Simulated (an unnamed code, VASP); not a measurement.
One calculation of InPd, two programs

```
In Pd
1.0
     3.27188    0.00000    0.00000
     0.00000    3.27188    0.00000
     0.00000    0.00000    3.27188
In Pd
1 1
Cartesian
  0.0000 0.0000 0.0300
  1.6359 1.6359 1.6359
```

Alike in both runs: task single point; functional LDA; k mesh 13 × 13 × 13; occupations fermi-dirac, width 0.03 eV; no spin polarisation.

|  | VASP | unnamed code |
| --- | --- | --- |
| version | VASP 6.6.1 | unnamed code |
| potentials or method | VASP PAW LDA potentials, release 64 (In_d, Pd), cutoff 520 eV | all-electron LAPW, scalar-relativistic |

The unnamed code gave:

| Quantity | Value |
| --- | --- |
| pressure (GPa) | -6.8 |
| rms of the force components (eV/Å) | 0.056 |

**Question.** What did VASP give for the same quantities?

**Answer.** Pressure (GPa): -6.5; rms of the force components (eV/Å): 0.058.

LDA's correlation is that of Perdew and Zunger in VASP and of Perdew and Wang (1992) in the unnamed code. Atom by atom the forces differ by 0.002 eV/Å (rms over components). The unnamed code ran all-electron here, and VASP with PAW potentials.
